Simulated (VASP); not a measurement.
# Co13Si7 in VASP: notebook

Co13Si7 is run at these levels: PBE; tasks: single point.

Everything below comes from runs of VASP 6.6.1. Logs are shortened: lines on timing, memory, paths and dates and some standing lists are left out, and cuts for length are marked.

**1. The cell of the first run**

The cell holds a disordered packing, 20 atoms: a = 6.500 Å, b = 6.204 Å, c = 6.360 Å, α = 92.92°, β = 85.17°, γ = 89.87°.

**2. Single point, PBE**

File INCAR:

```
SYSTEM = Co13Si7
PREC = Accurate
ENCUT = 400
EDIFF = 1E-6
ISMEAR = -1
SIGMA = 0.1568
LREAL = Auto
LASPH = .TRUE.
NELM = 120
ALGO = Normal
ISIF = 2
LWAVE = .FALSE.
LCHARG = .TRUE.
GGA = PE
LELF = .TRUE.
LVHAR = .TRUE.
ISYM = -1
NBANDS = 88
GGA_COMPAT = .FALSE.
```

File KPOINTS:

```
explicit points
1
Reciprocal
  0.25000000   0.25000000   0.25000000 1
```

File POSCAR:

```
Co13Si7
1.0
    6.4939510000      0.0105820000      0.2710780000
    0.0105820000      6.2018580000     -0.1606020000
    0.2710780000     -0.1606020000      6.3520220000
Co Si
13 7
Direct
    0.6919673693      0.9184303715      0.0973409135
    0.4216563426      0.1163574814      0.9401909323
    0.5690695331      0.6892060381      0.4013204988
    0.5198159877      0.6564878212      0.8254874714
    0.7533953685      0.1150514680      0.7763371390
    0.1803142541      0.5175420146      0.0517874553
   -0.0910247496      0.2254735660      0.1356447306
    0.7994301715      0.5832973561      0.1554024514
    0.0943297683      0.0300561135      0.7437824282
    0.7261764450      0.3129581774      0.4415298390
    0.1532087590      0.3252003626      0.3906534493
    0.8508658469      0.7131629498      0.7248179216
    0.2476037081      0.8926578695      0.2972596318
    0.0909257298      0.8388219436      1.0263368919
    0.8406852885      0.9763887662      0.4587527723
    0.0495057157      0.6624926058      0.4111650947
    0.9660382768      0.3843665482      0.7469045782
    0.3124130658      0.3593446985      0.6983645787
    0.4076278863      0.9273827813      0.6186961533
    0.4964148106      0.3295736467      0.1784910463
```

Potentials or basis: VASP PAW PBE potentials, release 64 (Co, Si).

Command:

```sh
> cat potpaw_PBE.64/Co/POTCAR potpaw_PBE.64/Si/POTCAR > POTCAR
> mpirun -np 1 vasp_std > vasp.out
```

OUTCAR:

```text
SYSTEM = Co13Si7
   PREC = Accurate
   ENCUT = 400
   EDIFF = 1E-6
   ISMEAR = -1
   LREAL = Auto
   LASPH = .TRUE.
   NELM = 120
   ISIF = 2
   GGA = PE
   ISYM = -1

 ion  position               nearest neighbor table
   1  0.692  0.918  0.097-   8 2.25   7 2.39   5 2.44   2 2.45   3 2.53  15 2.58   4 2.63  14 2.64
                            12 2.75  20 2.85  13 3.06
   2  0.422  0.116  0.940-  20 2.05  19 2.31   5 2.31  18 2.36   1 2.45   9 2.60  14 2.79  13 2.87
                             6 2.96   4 2.96
   3  0.569  0.689  0.401-   8 2.15  19 2.18   1 2.53  15 2.55  10 2.58  13 2.59  20 2.65   4 2.71
                            12 2.87  16 3.13
   4  0.520  0.656  0.825-  12 2.23  19 2.34  18 2.43   1 2.63   6 2.70   3 2.71   8 2.94   2 2.96
                            20 3.10
   5  0.753  0.115  0.776-  17 2.18  15 2.18   9 2.27   2 2.31   1 2.44  10 2.53  12 2.57   7 2.64
                            19 2.77
   6  0.180  0.518  0.052-  14 2.09  18 2.49  16 2.49  11 2.51   8 2.53  20 2.57   7 2.58  17 2.58
                             4 2.70  13 2.79   2 2.96
   7  0.909  0.225  0.136-  10 2.23   8 2.32   1 2.39  11 2.42   6 2.58   5 2.64  15 2.64  14 2.70
                            17 2.71  20 2.74   9 2.88
   8  0.799  0.583  0.155-   3 2.15   1 2.25   7 2.32  16 2.43  20 2.52   6 2.53  10 2.55  14 2.58
                            12 2.89  17 2.94   4 2.94  15 3.06
   9  0.094  0.030  0.744-  14 2.20  19 2.20   5 2.27  17 2.35  18 2.50  12 2.53  15 2.56   2 2.60
                             7 2.88  11 2.97  13 3.01  16 3.06
  10  0.726  0.313  0.442-  15 2.23   7 2.23  20 2.34   5 2.53   8 2.55   3 2.58  17 2.61  11 2.77
                            16 3.03  18 3.03
  11  0.153  0.325  0.391-  16 2.19  18 2.29   7 2.42  17 2.49  20 2.51   6 2.51  10 2.77  13 2.77
                             9 2.97  15 2.99
  12  0.851  0.713  0.725-  17 2.19   4 2.23  16 2.29  15 2.42   9 2.53   5 2.57  14 2.66   1 2.75
                             3 2.87   8 2.89
  13  0.248  0.893  0.297-  16 2.04  14 2.09  19 2.37   3 2.59  11 2.77   6 2.79  15 2.79   2 2.87
                             9 3.01   1 3.06
  14  0.091  0.839  0.026-  13 2.09   6 2.09   9 2.20   8 2.58   1 2.64  12 2.66   7 2.70  16 2.72
                             2 2.79
  15  0.841  0.976  0.459-   5 2.18  10 2.23  16 2.36  12 2.42   3 2.55   9 2.56   1 2.58   7 2.64
                            13 2.79  19 2.93  11 2.99   8 3.06
  16  0.050  0.662  0.411-  13 2.04  11 2.19  12 2.29  15 2.36   8 2.43   6 2.49  14 2.72  17 2.83
                            10 3.03   9 3.06   3 3.13
  17  0.966  0.384  0.747-   5 2.18  12 2.19  18 2.25   9 2.35  11 2.49   6 2.58  10 2.61   7 2.71
                            16 2.83   8 2.94
  18  0.312  0.359  0.698-  17 2.25  11 2.29   2 2.36   4 2.43   6 2.49   9 2.50  19 2.76  10 3.03

  19  0.408  0.927  0.619-   3 2.18   9 2.20   2 2.31   4 2.34  13 2.37  18 2.76   5 2.77  15 2.93

  20  0.496  0.330  0.178-   2 2.05  10 2.34  11 2.51   8 2.52   6 2.57   3 2.65   7 2.74   1 2.85
                             4 3.10

IMPORTANT INFORMATION: All symmetrisations will be switched off!
NOSYMM: (Re-)initialisation of all symmetry stuff for point group C_1.

----------------------------------------------------------------------------------------

                                     Primitive cell

  volume of cell :     255.2000

  direct lattice vectors                    reciprocal lattice vectors
     6.493951000  0.010582000  0.271078000     0.154265436 -0.000433984 -0.006594383
     0.010582000  6.201858000 -0.160602000    -0.000433984  0.161348863  0.004098001
     0.271078000 -0.160602000  6.352022000    -0.006594383  0.004098001  0.157815218

  length of vectors
     6.499614977  6.203946134  6.359831741     0.154406927  0.161401480  0.158006084

  position of ions in fractional coordinates (direct lattice)
     0.691967369  0.918430372  0.097340913
     0.421656343  0.116357481  0.940190932
     0.569069533  0.689206038  0.401320499
     0.519815988  0.656487821  0.825487471
     0.753395369  0.115051468  0.776337139
     0.180314254  0.517542015  0.051787455
[... 12 lines left out ...]
     0.407627886  0.927382781  0.618696153
     0.496414811  0.329573647  0.178491046

  ion indices of the primitive-cell ions
   primitive index   ion index
                 1           1
                 2           2
                 3           3
                 4           4
                 5           5
                 6           6
[... 12 lines left out ...]
                19          19
                20          20

----------------------------------------------------------------------------------------

 KPOINTS: explicit points

Read explicit list of k-points.

 Found      1 k-points:

 Following reciprocal coordinates:
            Coordinates               Weight
  0.250000  0.250000  0.250000      1.000000
   k-points           NKPTS =      1   k-points in BZ     NKDIM =      1   number of bands    NBANDS=     88
   number of dos      NEDOS =    301   number of ions     NIONS =     20
   total plane-waves  NPLWV =  70560
   dimension x,y,z NGX =    42 NGY =   40 NGZ =   42
   dimension x,y,z NGXF=    84 NGYF=   80 NGZF=   84
   ions per type =              13   7
   NGX,Y,Z   is equivalent  to a cutoff of  10.74, 10.72, 10.98 a.u.
   NGXF,Y,Z  is equivalent  to a cutoff of  21.49, 21.44, 21.96 a.u.
 SYSTEM =  Co13Si7
   PREC   = accura    normal or accurate (medium, high low for compatibility)
   ISTART =      0    job   : 0-new  1-cont  2-samecut
   ICHARG =      2    charge: 1-file 2-atom 10-const
   ISPIN  =      1    spin polarized calculation?
   LNONCOLLINEAR =      F non collinear calculations
   LSORBIT =      F    spin-orbit coupling
   LASPH  =      T    aspherical Exc in radial PAW
   ENCUT  =  400.0 eV  29.40 Ry    5.42 a.u.  10.60 10.12 10.37*2*pi/ulx,y,z
   NELM   =    120;   NELMIN=  2; NELMDL= -5     # of ELM steps
   EDIFF  = 0.1E-05   stopping-criterion for ELM
   LREAL  =      T    real-space projection
   EDIFFG = 0.1E-04   stopping-criterion for IOM
   NSW    =      0    number of steps for IOM
   IBRION =     -1    ionic relax: 0-MD 1-quasi-New 2-CG
   NFREE  =      0    steps in history (QN), initial steepest desc. (CG)
   ISIF   =      2    stress and relaxation
   ISYM   =     -1    0-nonsym 1-usesym 2-fastsym
   POTIM  = 0.5000    time-step for ionic-motion
   TEBEG  =    0.0;   TEEND  =   0.0 temperature during run
   PSTRESS=    0.0 pullay stress
   NELECT =     145.0000    total number of electrons
   NUPDOWN=      -1.0000    fix difference up-down
   EMIN   =  10.00;   EMAX   =-10.00  energy-range for DOS
   EFERMI =   0.00;   METHOD = LEGACY
   ISMEAR =    -1;   SIGMA  =   0.16  broadening in eV -4-tet -1-fermi 0-gaus
   EFERMI_NEDOS =   21; number of points for ismear=-14 and -15
   IALGO  =     38    algorithm
   IMIX   =      4    mixing-type and parameters
     AMIX     =   0.40;   BMIX     =  1.00
     AMIX_MAG =   1.60;   BMIX_MAG =  1.00
  volume/ion in A,a.u.               =      12.76        86.11
  Fermi-wavevector in a.u.,A,eV,Ry     =   1.355930  2.562336 25.014937  1.838546
  Thomas-Fermi vector in A             =   2.482976
   LORBIT       =      0    0 simple, 1 ext, 2 COOP (PROOUT), +10 PAW based schemes
   GGA     = PE    functional components
   LHFCALC =     F    Hartree Fock is set to
   AEXX    =    0.0000 exact exchange contribution
   IVDW    =     0    specifies the selected vdW correction
   LEPSILON=     F    determine dielectric tensor
   LRPA    =     F    only Hartree local field effects (RPA)
 non-spin polarized calculation
  energy-cutoff  :      400.00
  volume of cell :      255.20
 maximum number of plane-waves:      4634
 NGX is ok and might be reduce to    42
   NGX = 21   NGY = 21   NGZ = 21

 number of electron     144.9999988 magnetization

 Free energy of the ion-electron system (eV)
  ---------------------------------------------------
  ext. energy  EPLUGINS =         0.00000000
  ---------------------------------------------------
  free energy    TOTEN  =      -126.61604876 eV

  energy without entropy =     -124.25564909  energy(sigma->0) =     -125.43584892

 E-fermi :   9.1035     XC(G=0): -12.0716

 val. band max:        9.0885522350   @ k =   0.2500   0.2500   0.2500
 cond. band min:       9.1240341386   @ k =   0.2500   0.2500   0.2500
 fundamental gap:      0.0354819035
 Fermi energy:         9.1034851085

 k-point     1 :       0.2500    0.2500    0.2500
  band No.  band energies     occupation
      1      -2.1815      2.00000
      2      -1.1194      2.00000
      3      -0.1839      2.00000
      4       0.3835      2.00000
      5       0.7704      2.00000
      6       1.6220      2.00000
[... 76 lines left out ...]
     83      10.4394      0.00040
     84      10.7937      0.00004
 [bands above 84 left out]

------------------------ aborting loop because EDIFF is reached ----------------------------------------

  FORCE on cell =-STRESS in cart. coord.  units (eV):
  Direction    XX          YY          ZZ          XY          YZ          ZX
  --------------------------------------------------------------------------------------
  -------------------------------------------------------------------------------------
  Total       -3.1636721     -1.1474491    -12.3680085     -5.7928746      1.9169601     -2.7258627
  in kB      -19.8619236     -7.2038271    -77.6478829    -36.3683816     12.0349120    -17.1133025
  external PRESSURE =     -34.9045445 kB  Pullay stress =       0.0000000 kB

 VOLUME and BASIS-vectors are now :
 -----------------------------------------------------------------------------
  energy-cutoff  :      400.00
  volume of cell :      255.20
      direct lattice vectors                 reciprocal lattice vectors
     6.493951000  0.010582000  0.271078000     0.154265436 -0.000433984 -0.006594383
     0.010582000  6.201858000 -0.160602000    -0.000433984  0.161348863  0.004098001
     0.271078000 -0.160602000  6.352022000    -0.006594383  0.004098001  0.157815218

 POSITION                                       TOTAL-FORCE (eV/Angst)
 -----------------------------------------------------------------------------------
      4.52971      5.68766      0.65839        -0.167807      0.581741      0.184887
      2.99431      0.57510      6.06773        -2.140169     -1.389673     -0.825186
      3.81159      4.21593      2.59277        -0.467407     -0.286551      0.942811
      3.60638      3.94437      5.27899        -1.187292     -0.278684      0.241899
      5.10418      0.59682      5.11706        -2.052192     -0.177233      0.519295
      1.19047      3.20331      0.29472         0.707761     -2.377141     -0.417882
[... 12 lines left out ...]
      2.82464      5.65645      3.89153         0.901072      0.220962      0.367352
      3.27557      2.02056      1.21542         0.948158      1.743817      1.858073
 -----------------------------------------------------------------------------------
    total drift:                               -0.001092      0.004965     -0.002790

  FREE ENERGIE OF THE ION-ELECTRON SYSTEM (eV)
  ---------------------------------------------------
  free  energy   TOTEN  =      -126.6160487555 eV

  energy  without entropy=     -124.2556490881  energy(sigma->0) =     -125.43584892
```

Run time: 2.7 min. Hardware: 1 thread of AMD EPYC 7R43 (Zen 3), shared host; peak memory 0.21 GiB.

Results:

```yaml
Free_energy: -126.6160 eV
Pressure: -3.5 GPa
Largest_force: 3.422 eV/Å
Band_gap_on_the_k_mesh: zero (an odd number of electrons rules out a gap without spin polarisation)
```

Forces on the atoms (eV/Å):
```
Co  -0.168  0.582  0.185
Co  -2.140 -1.390 -0.825
Co  -0.467 -0.287  0.943
Co  -1.187 -0.279  0.242
Co  -2.052 -0.177  0.519
Co   0.708 -2.377 -0.418
Co   0.926 -1.454 -1.582
Co   0.791 -0.753 -1.515
Co   0.676  0.593 -0.912
Co  -0.558  1.670  1.283
Co   0.196 -1.118  0.446
Co   0.257  1.007  0.445
Co   2.265  2.396  0.916
Si  -1.704  1.523 -2.039
Si  -0.236 -0.339 -1.427
Si  -0.804 -2.506  0.491
Si  -0.960  0.634  0.844
Si   2.607  0.311  0.179
Si   0.901  0.221  0.367
Si   0.948  1.744  1.858
```

Stress tensor (GPa, compression positive):
```
-1.99 -3.64 -1.71
-3.64 -0.72  1.20
-1.71  1.20 -7.76
```

Levels at points of the mesh, in eV from the Fermi level:
```
           k point  band 70  band 71  band 72  band 73  band 74  band 75  band 76  band 77
(0.25, 0.25, 0.25)    -0.22    -0.18    -0.09    -0.01     0.02     0.09     0.21     0.25
```

Caveat: the atoms stand as in a frame of molecular dynamics; the run has no spin polarisation.

(Continued in part 2 of 2.)

The gap in the log of VASP goes by the Fermi energy; the results here count the filled bands.